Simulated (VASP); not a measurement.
Wanted: the native input for a VASP 6.6.1 run.

```yaml
Task: single point
Functional: PBE
Dispersion: D3(BJ)
Potentials_or_basis: VASP PAW PBE potentials, release 64 (Li_sv, H)
Cutoff: 520 eV
k_mesh: 3 × 3 × 3
Occupations: fermi-dirac, width 0.1 eV
Spin: no spin polarisation
Dipole_correction: no
Further_INCAR_settings: LREAL = Auto; ALGO = Normal; EDIFF = 1e-07; NBANDS = 38
```

The structure of Li16H (a cell with a defect) lies in POSCAR:

```
Li16H
1.0
    6.9800000000      0.0000000000      0.0000000000
    0.0000000000      6.9800000000      0.0000000000
    0.0000000000      0.0000000000      6.9800000000
Li H
16 1
Direct
   -0.0076825215      0.0056163324      0.0038236390
    0.5090366762     -0.0022638968     -0.0199107450
    0.0002828080      0.4996836676      0.0147583095
   -0.0077067335      0.0056110315      0.4962813754
    0.2572507163      0.2376434097      0.2500654728
    0.4887438395      0.5055444126      0.0076510029
    0.5090568768     -0.0022689112      0.5200150430
    0.7345323782      0.2474696275      0.2500451289
    0.0002623209      0.4996889685      0.4853445559
    0.2522931232      0.7684660458      0.2500601719
    0.2451206304      0.2546932665      0.7500381089
    0.4887648997      0.5055512894      0.4924538682
    0.7426574499      0.7556361032      0.2500399713
    0.7691979943      0.2873681948      0.7500588825
    0.2294712034      0.7413064470      0.7500439828
    0.7711969914      0.7218424069      0.7500644699
    0.9471812321      0.5085875358      0.7500534384
```

The input as run:

INCAR

```
SYSTEM = Li16H
PREC = Accurate
ENCUT = 520
EDIFF = 1E-7
ISMEAR = -1
SIGMA = 0.1
LREAL = Auto
LASPH = .True.
NELM = 60
ALGO = Normal
ISIF = 2
LWAVE = .False.
LCHARG = .True.
GGA = PE
IVDW = 12
LELF = .True.
LVHAR = .True.
NBANDS = 38
```

KPOINTS

```
Automatic mesh
0
Gamma
  3 3 3
  0 0 0
```

Potentials or basis: VASP PAW PBE potentials, release 64 (Li_sv, H).

Command:

```sh
$ cat potpaw_PBE.64/Li_sv/POTCAR potpaw_PBE.64/H/POTCAR > POTCAR
$ mpirun -np 1 vasp_std > vasp.out
```

Results of the run:

```yaml
Largest_force: 0.025 eV/Å
Band_gap_on_the_k_mesh: zero (an odd number of electrons rules out a gap without spin polarisation)
Dispersion_energy_per_atom: -0.157 eV
```

Run time: 4.1 min on 1 thread of AMD EPYC 7R13 Processor (Zen 3) (shared host), peak memory 0.37 GiB.
